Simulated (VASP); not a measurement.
A run of VASP 6.6.1 is set up as follows.

The input INCAR:

```
SYSTEM = NaTmI4
PREC = Accurate
ENCUT = 500
EDIFF = 1E-6
ISMEAR = 0
SIGMA = 0.1
LREAL = .FALSE.
LASPH = .TRUE.
NELM = 200
ALGO = Normal
ISIF = 2
LWAVE = .FALSE.
LCHARG = .FALSE.
GGA = PE
NBANDS = 31
GGA_COMPAT = .FALSE.
LMAXMIX = 6
```

The input KPOINTS:

```
Automatic mesh
0
G
  3 3 4
  0 0 0
```

Contents of POSCAR:

```
NaTmI4
1.0
    5.8312178962      0.0000000000      0.0000000000
   -2.9156089481      5.0499828331      0.0000000000
    0.0000000000      0.0000000000      9.2526921556
Na Tm I
1 1 4
Direct
    0.0000000000      0.0000000000      0.5000000000
    0.0000000000      0.0000000000      0.0000000000
    0.3333333333      0.6666666667      0.0000000000
    0.6666666667      0.3333333333      0.0000000000
    0.3333333333      0.6666666667      0.5000000000
    0.6666666667      0.3333333333      0.5000000000
```

Potentials or basis: VASP PAW PBE potentials, release 64 (Na_pv, Tm_3, I), 4f in core.

The run is started by

```sh
$ cat potpaw_PBE.64/Na_pv/POTCAR potpaw_PBE.64/Tm_3/POTCAR potpaw_PBE.64/I/POTCAR > POTCAR
$ mpirun -np 1 vasp_std > vasp.out
```

(1) Predict the pressure.

(2) Predict the band gap on the k mesh.

Results:

(1) 0.1 GPa.

(2) zero (bands 22 and 23 overlap by 0.53 eV).

Caveat: the k points lie up to 0.41 Å⁻¹ apart, too coarse for converged energies and pressures of a metal; spin-orbit coupling is left out, which moves the levels of the heavy elements; the 4f electrons are frozen in the core, so they carry no moment and show no levels; the run has no spin polarisation.

Cost: the PBE single point behind this (6 atoms in its input) took 2.7 min (wall time) on one MPI rank of Intel Xeon Platinum 8488C (Sapphire Rapids). The host was shared, so the time is rough.
